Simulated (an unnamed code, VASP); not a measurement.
**Ga2O3 in VASP and in the unnamed code**

INCAR

```
PREC = Accurate ; ENCUT = 600
EDIFF = 1E-7 ; ISMEAR = 0
SIGMA = 0.1 ; LREAL = F
LASPH = T ; NELM = 120
ALGO = Normal ; ISIF = 3
LWAVE = F ; LCHARG = F
GGA = PE ; IBRION = 2
NSW = 100 ; EDIFFG = -0.05
GGA_COMPAT = F ; NELMIN = 4
```

Contents of KPOINTS:

```
regular mesh
0
Gamma
  6 6 6
```

POSCAR

```
Ga2O3
1.0
    2.4869998300      1.4358700200      4.5258320900
   -2.4869998300      1.4358700200      4.5258320900
    0.0000000000     -2.8717400400      4.5258320900
Ga O
4 6
Direct
    0.6479040000      0.6479040000      0.6479040000
    0.8520960000      0.8520960000      0.8520960000
    0.1479040000      0.1479040000      0.1479040000
    0.3520960000      0.3520960000      0.3520960000
    0.4438545000      0.0561455000      0.7500000000
    0.9438545000      0.2500000000      0.5561455000
    0.0561455000      0.7500000000      0.4438545000
    0.7500000000      0.4438545000      0.0561455000
    0.2500000000      0.5561455000      0.9438545000
    0.5561455000      0.9438545000      0.2500000000
```

Input for the unnamed code:

```yaml
crystal:
  lattice:
    - [2.48699983, 1.43587002, 4.52583209]
    - [-2.48699983, 1.43587002, 4.52583209]
    - [0.0, -2.87174004, 4.52583209]
  atoms:
    - { symbol: Ga, position: [0.647904, 0.647904, 0.647904] }
    - { symbol: Ga, position: [0.852096, 0.852096, 0.852096] }
    - { symbol: Ga, position: [0.147904, 0.147904, 0.147904] }
    - { symbol: Ga, position: [0.352096, 0.352096, 0.352096] }
    - { symbol: O, position: [0.4438545, 0.0561455, 0.75] }
    - { symbol: O, position: [0.9438545, 0.25, 0.5561455] }
    - { symbol: O, position: [0.0561455, 0.75, 0.4438545] }
    - { symbol: O, position: [0.75, 0.4438545, 0.0561455] }
    - { symbol: O, position: [0.25, 0.5561455, 0.9438545] }
    - { symbol: O, position: [0.5561455, 0.9438545, 0.25] }
basis:
  ecutwfc: 420
kpoints:
  mp_grid: { grid: [6, 6, 6] }
hamiltonian:
  xc: pbe
  pseudopotentials: { kind: paw }
scf:
  occupations: { method: gaussian, width: 0.1 }
output:
  forces: true
  stress: true
  eigenvalues: true
relax:
  adjacent_minimum: "off"
  f_tol: 0.05
  max_steps: 80
  cell: { stress_tol: 0.5 }
```

Alike in both runs: task relaxation of cell and atoms; functional PBE; k mesh 6 × 6 × 6; occupations gaussian, width 0.1 eV; no spin polarisation.

```csv
,VASP,unnamed code
version,VASP 6.6.1,unnamed code
potentials or method,"VASP PAW PBE potentials, release 64 (Ga_d, O)","scalar-relativistic, plane waves, PAW"
plane-wave cutoff (eV),600,420
valence electrons in the cell,88,88
```

VASP gave:

* gap on the k mesh at the Fermi level, each at its own relaxed structure (eV): 2.36
* relaxed volume (Å³/atom): 10.10
* relaxed length of the cell vector where the two differ most in proportion (Å): 5.413

Estimate the unnamed code's values.

gap on the k mesh at the Fermi level, each at its own relaxed structure (eV): 2.40; relaxed volume (Å³/atom): 10.06; relaxed length of the cell vector where the two differ most in proportion (Å): 5.399.

Run times:

- unnamed code: 28 s of wall time on 4 threads of an AMD EPYC 7R43 (Zen 3), started by `dft run input.yaml --threads 4 --pin off --max-ram 10240MiB --backend cpu --events-out ev --progress --plain --runs-dir out`.

Each run was timed once on a host shared with other jobs, which can slow it. The unnamed code's time covers its whole relaxation, of 8 steps. The unnamed code was a development build. These times show the scale of the cost.
